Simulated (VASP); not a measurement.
# LiTmH4 in VASP: further runs

The runs below take LiTmH4 through single point, with PBE.

Program: VASP 6.6.1. These are calculated values, not measurements. Logs are shortened: lines on timing, memory, paths and dates and some standing lists are left out, and cuts for length are marked.

## 1. The cell of the first run

The typed cell holds 6 atoms: a = 4.263 Å, b = 4.263 Å, c = 3.509 Å, α = 90.00°, β = 90.00°, γ = 90.01°.

The cell was built from a structure type or drawn by symmetry, and may not be a known phase.

## 2. Single point, PBE

The input, INCAR:

```
SYSTEM = LiTmH4
PREC = Accurate
ENCUT = 750
EDIFF = 1E-6
ISMEAR = 0
SIGMA = 0.15
LREAL = .False.
LASPH = .True.
NELM = 200
ALGO = Normal
ISIF = 2
LWAVE = .False.
LCHARG = .False.
GGA = PE
NBANDS = 17
GGA_COMPAT = .False.
LMAXMIX = 6
```

The input, KPOINTS:

```
Automatic mesh
0
Gamma
  3 3 3
  0 0 0
```

The input, POSCAR:

```
LiTmH4
1.0
    3.0139576031     -3.0144372401      0.0000000000
    3.0139576031      3.0144372401      0.0000000000
    0.0000000000      0.0000000000      3.5092592071
Li Tm H
1 1 4
Direct
    0.0000000000      0.0000000000      0.5000000000
    0.5000000000      0.5000000000      0.0000000000
    0.8536053772      0.1463946228      0.0000000000
    0.1463946228      0.8536053772      0.0000000000
    0.8538440119      0.8538440119      0.0000000000
    0.1461559881      0.1461559881      0.0000000000
```

Potentials or basis: VASP PAW PBE potentials, release 64 (Li_sv, Tm_3, H), 4f in core.

Run with:

```sh
> cat potpaw_PBE.64/Li_sv/POTCAR potpaw_PBE.64/Tm_3/POTCAR potpaw_PBE.64/H/POTCAR > POTCAR
> mpirun -np 1 vasp_std > vasp.out
```

OUTCAR:

```text
SYSTEM = LiTmH4
   PREC = Accurate
   ENCUT = 750
   EDIFF = 1E-6
   ISMEAR = 0
   LREAL = .False.
   LASPH = .True.
   NELM = 200
   ISIF = 2
   GGA = PE

 ion  position               nearest neighbor table
   1  0.000  0.000  0.500-
   2  0.500  0.500  0.000-   3 2.13   4 2.13   5 2.13   6 2.13
   3  0.854  0.146  0.000-   2 2.13
   4  0.146  0.854  0.000-   2 2.13
   5  0.854  0.854  0.000-   2 2.13
   6  0.146  0.146  0.000-   2 2.13

  LATTYP: Found a base centered orthorhombic cell.
 ALAT       =     6.0279152062
 B/A-ratio  =     1.0001591386
 C/A-ratio  =     0.5821679780

  Lattice vectors:

 A1 = (   3.0139576031,  -3.0144372401,   0.0000000000)
 A2 = (   3.0139576031,   3.0144372401,   0.0000000000)
 A3 = (   0.0000000000,   0.0000000000,   3.5092592071)

Analysis of symmetry for initial positions (statically):
=====================================================================
 Subroutine PRICEL returns:
 Original cell was already a primitive cell.

 Routine SETGRP: Setting up the symmetry group for a
 base centered orthorhombic supercell.

 Subroutine GETGRP returns: Found  8 space group operations
 (whereof  8 operations were pure point group operations)
 out of a pool of  8 trial point group operations.

The static configuration has the point symmetry D_2h.

Analysis of symmetry for dynamics (positions and initial velocities):
=====================================================================
 Subroutine PRICEL returns:
 Original cell was already a primitive cell.

 Routine SETGRP: Setting up the symmetry group for a
 base centered orthorhombic supercell.

 Subroutine GETGRP returns: Found  8 space group operations
 (whereof  8 operations were pure point group operations)
 out of a pool of  8 trial point group operations.

The dynamic configuration has the point symmetry D_2h.

 Subroutine INISYM returns: Found  8 space group operations
 (whereof  8 operations are pure point group operations),
 and found     1 'primitive' translations

----------------------------------------------------------------------------------------

                                     Primitive cell

  volume of cell :      63.7659

  direct lattice vectors                    reciprocal lattice vectors
     3.013957603 -3.014437240  0.000000000     0.165894835 -0.165868439  0.000000000
     3.013957603  3.014437240  0.000000000     0.165894835  0.165868439  0.000000000
     0.000000000  0.000000000  3.509259207     0.000000000  0.000000000  0.284960426

  length of vectors
     4.262718887  4.262718887  3.509259207     0.234592062  0.234592062  0.284960426

  position of ions in fractional coordinates (direct lattice)
     0.000000000  0.000000000  0.500000000
     0.500000000  0.500000000  0.000000000
     0.853605377  0.146394623  0.000000000
     0.146394623  0.853605377  0.000000000
     0.853844012  0.853844012  0.000000000
     0.146155988  0.146155988  0.000000000

  ion indices of the primitive-cell ions
   primitive index   ion index
                 1           1
                 2           2
                 3           3
                 4           4
                 5           5
                 6           6

----------------------------------------------------------------------------------------

 KPOINTS: Automatic mesh

Automatic generation of k-mesh.
 Grid dimensions read from file:
 generate k-points for:    3    3    3

 Generating k-lattice:

  Cartesian coordinates                     Fractional coordinates (reciprocal lattice)
     0.055298278 -0.055289480  0.000000000     0.333333333  0.000000000  0.000000000
     0.055298278  0.055289480  0.000000000     0.000000000  0.333333333  0.000000000
     0.000000000  0.000000000  0.094986809     0.000000000  0.000000000  0.333333333

  Length of vectors
     0.078197354  0.078197354  0.094986809

  Shift w.r.t. Gamma in fractional coordinates (k-lattice)
     0.000000000  0.000000000  0.000000000

 Subroutine IBZKPT returns following result:
 ===========================================

 Found      8 irreducible k-points:

 Following reciprocal coordinates:
            Coordinates               Weight
  0.000000  0.000000  0.000000      1.000000
  0.333333  0.000000  0.000000      4.000000
  0.333333  0.333333  0.000000      2.000000
 -0.333333  0.333333  0.000000      2.000000
  0.000000  0.000000  0.333333      2.000000
  0.333333  0.000000  0.333333      8.000000
  0.333333  0.333333  0.333333      4.000000
 -0.333333  0.333333  0.333333      4.000000
   k-points           NKPTS =      8   k-points in BZ     NKDIM =      8   number of bands    NBANDS=     17
   number of dos      NEDOS =    301   number of ions     NIONS =      6
   total plane-waves  NPLWV =  51200
   dimension x,y,z NGX =    40 NGY =   40 NGZ =   32
   dimension x,y,z NGXF=    80 NGYF=   80 NGZF=   64
   ions per type =               1   1   4
   NGX,Y,Z   is equivalent  to a cutoff of  15.60, 15.60, 15.16 a.u.
   NGXF,Y,Z  is equivalent  to a cutoff of  31.20, 31.20, 30.32 a.u.
 SYSTEM =  LiTmH4
   PREC   = accura    normal or accurate (medium, high low for compatibility)
   ISTART =      0    job   : 0-new  1-cont  2-samecut
   ICHARG =      2    charge: 1-file 2-atom 10-const
   ISPIN  =      1    spin polarized calculation?
   LNONCOLLINEAR =      F non collinear calculations
   LSORBIT =      F    spin-orbit coupling
   LASPH  =      T    aspherical Exc in radial PAW
   ENCUT  =  750.0 eV  55.12 Ry    7.42 a.u.   9.52  9.52  7.84*2*pi/ulx,y,z
   NELM   =    200;   NELMIN=  2; NELMDL= -5     # of ELM steps
   EDIFF  = 0.1E-05   stopping-criterion for ELM
   LREAL  =      F    real-space projection
[... 7 lines left out ...]
   TEBEG  =    0.0;   TEEND  =   0.0 temperature during run
   PSTRESS=    0.0 pullay stress
   NELECT =      16.0000    total number of electrons
   NUPDOWN=      -1.0000    fix difference up-down
   EMIN   =  10.00;   EMAX   =-10.00  energy-range for DOS
   EFERMI =   0.00;   METHOD = LEGACY
   ISMEAR =     0;   SIGMA  =   0.15  broadening in eV -4-tet -1-fermi 0-gaus
   EFERMI_NEDOS =   21; number of points for ismear=-14 and -15
   IALGO  =     38    algorithm
   IMIX   =      4    mixing-type and parameters
     AMIX     =   0.40;   BMIX     =  1.00
     AMIX_MAG =   1.60;   BMIX_MAG =  1.00
  volume/ion in A,a.u.               =      10.63        71.72
  Fermi-wavevector in a.u.,A,eV,Ry     =   1.032568  1.951270 14.506479  1.066196
  Thomas-Fermi vector in A             =   2.166772
   LORBIT       =      0    0 simple, 1 ext, 2 COOP (PROOUT), +10 PAW based schemes
   GGA     = PE    functional components
   LHFCALC =     F    Hartree Fock is set to
   AEXX    =    0.0000 exact exchange contribution
   IVDW    =     0    specifies the selected vdW correction
   LEPSILON=     F    determine dielectric tensor
   LRPA    =     F    only Hartree local field effects (RPA)
 non-spin polarized calculation
 Gauss-broadening in eV      SIGMA  =   0.15
  energy-cutoff  :      750.00
  volume of cell :       63.77
 maximum number of plane-waves:      3011
 NGX is ok and might be reduce to    40
   NGX = 19   NGY = 19   NGZ = 15

 number of electron      16.0000001 magnetization

 Free energy of the ion-electron system (eV)
  ---------------------------------------------------
  ext. energy  EPLUGINS =         0.00000000
  ---------------------------------------------------
  free energy    TOTEN  =       -18.35572446 eV

  energy without entropy =      -18.34314104  energy(sigma->0) =      -18.34943275

 E-fermi :   1.7999     XC(G=0):  -8.9579

 val. band max:        1.7506114701   @ k =   0.0000   0.0000   0.0000
 cond. band min:       2.2423947429   @ k =   0.0000   0.0000   0.0000
 fundamental gap:      0.4917832728
 Fermi energy:         1.7999089486

 k-point     1 :       0.0000    0.0000    0.0000
  band No.  band energies     occupation
      1     -44.3229      2.00000
      2     -23.9754      2.00000
      3     -23.9746      2.00000
      4     -23.6691      2.00000
      5      -8.4695      2.00000
      6      -0.5484      2.00000
[... 9 lines left out ...]
     16      10.0492      0.00000
     17      11.0785      0.00000

 k-point     2 :       0.3333    0.0000    0.0000
  band No.  band energies     occupation
      1     -44.3228      2.00000
      2     -24.0105      2.00000
      3     -23.9700      2.00000
      4     -23.6673      2.00000
      5      -7.8705      2.00000
      6      -3.0221      2.00000
[... 9 lines left out ...]
     16       9.8895      0.00000
     17      11.1086      0.00000

 k-point     3 :       0.3333    0.3333    0.0000
  band No.  band energies     occupation
      1     -44.3227      2.00000
      2     -24.0038      2.00000
      3     -24.0031      2.00000
      4     -23.6656      2.00000
      5      -7.7814      2.00000
      6      -2.7536      2.00000
[... 9 lines left out ...]
     16       8.8276      0.00000
     17      11.2175      0.00000

 k-point     4 :      -0.3333    0.3333    0.0000
  band No.  band energies     occupation
      1     -44.3227      2.00000
      2     -24.0046      2.00000
      3     -24.0023      2.00000
      4     -23.6656      2.00000
      5      -7.7810      2.00000
      6      -2.7602      2.00000
[... 9 lines left out ...]
     16       8.8258      0.00000
     17      11.2060      0.00000

 k-point     5 :       0.0000    0.0000    0.3333
  band No.  band energies     occupation
      1     -44.3209      2.00000
      2     -23.9554      2.00000
      3     -23.9547      2.00000
      4     -23.8719      2.00000
      5      -8.3307      2.00000
      6      -0.0080      2.00000
[... 9 lines left out ...]
     16      10.3331      0.00000
     17      10.3356      0.00000

 k-point     6 :       0.3333    0.0000    0.3333
  band No.  band energies     occupation
      1     -44.3209      2.00000
      2     -23.9892      2.00000
      3     -23.9503      2.00000
      4     -23.8693      2.00000
      5      -7.8027      2.00000
      6      -2.2327      2.00000
[... 9 lines left out ...]
     16       8.9780      0.00000
     17      10.3458      0.00000

 k-point     7 :       0.3333    0.3333    0.3333
  band No.  band energies     occupation
      1     -44.3208      2.00000
      2     -23.9826      2.00000
      3     -23.9817      2.00000
      4     -23.8666      2.00000
      5      -7.7639      2.00000
      6      -2.0252      2.00000
[... 9 lines left out ...]
     16       9.5988      0.00000
     17      11.2879      0.00000

 k-point     8 :      -0.3333    0.3333    0.3333
  band No.  band energies     occupation
      1     -44.3208      2.00000
      2     -23.9834      2.00000
      3     -23.9809      2.00000
      4     -23.8666      2.00000
      5      -7.7635      2.00000
      6      -2.0331      2.00000
[... 9 lines left out ...]
     16       9.6004      0.00000
     17      11.2931      0.00000

------------------------ aborting loop because EDIFF is reached ----------------------------------------

  FORCE on cell =-STRESS in cart. coord.  units (eV):
  Direction    XX          YY          ZZ          XY          YZ          ZX
  --------------------------------------------------------------------------------------
  -------------------------------------------------------------------------------------
  Total        0.1232613      0.1147789      0.0107532      0.0000000      0.0000000      0.0000000
  in kB        3.0970523      2.8839241      0.2701844      0.0000000      0.0000000      0.0000000
  external PRESSURE =       2.0837203 kB  Pullay stress =       0.0000000 kB

 VOLUME and BASIS-vectors are now :
 -----------------------------------------------------------------------------
  energy-cutoff  :      750.00
  volume of cell :       63.77
      direct lattice vectors                 reciprocal lattice vectors
     3.013957603 -3.014437240  0.000000000     0.165894835 -0.165868439  0.000000000
     3.013957603  3.014437240  0.000000000     0.165894835  0.165868439  0.000000000
     0.000000000  0.000000000  3.509259207     0.000000000  0.000000000  0.284960426

 POSITION                                       TOTAL-FORCE (eV/Angst)
 -----------------------------------------------------------------------------------
      0.00000      0.00000      1.75463        -0.000000      0.000000      0.000000
      3.01396      0.00000      0.00000        -0.000000      0.000000      0.000000
      3.01396     -2.13184      0.00000        -0.000000     -0.040367      0.000000
      3.01396      2.13184      0.00000        -0.000000      0.040367     -0.000000
      5.14690      0.00000      0.00000         0.022459      0.000000      0.000000
      0.88102      0.00000      0.00000        -0.022459      0.000000     -0.000000
 -----------------------------------------------------------------------------------
    total drift:                               -0.000000     -0.000000     -0.000000

  FREE ENERGIE OF THE ION-ELECTRON SYSTEM (eV)
  ---------------------------------------------------
  free  energy   TOTEN  =       -18.3557244557 eV

  energy  without entropy=      -18.3431410382  energy(sigma->0) =      -18.34943275
```

Run time: 24 s. Hardware: 1 thread of Intel Xeon Platinum 8488C (Sapphire Rapids), shared host; peak memory 0.22 GiB.

Results:

| Item | Value |
| --- | --- |
| Free energy | -18.3557 eV |
| Pressure | 0.2 GPa |
| Largest force | 0.040 eV/Å |

Forces in eV/Å, atoms in the order of the input:
```
Li   0.000  0.000  0.000
Tm   0.000  0.000  0.000
H    0.000 -0.040  0.000
H    0.000  0.040  0.000
H    0.022  0.000  0.000
H   -0.022  0.000  0.000
```

Levels at points of the mesh, in eV from the Fermi level:
```
           k point  band 5  band 6  band 7  band 8  band 9  band 10  band 11  band 12
(0.00, 0.00, 0.00)  -10.27   -2.35   -2.34   -1.54   -0.05     0.44     2.98     4.21
```

Caveat: the k points lie up to 0.60 Å⁻¹ apart; spin-orbit coupling is left out, which moves the levels of the heavy elements; the 4f electrons are frozen in the core, so they carry no moment and show no levels. Spin polarisation is off, so any magnetic state and its effect on volume and gap are missing.

(Continued in part 2 of 2.)
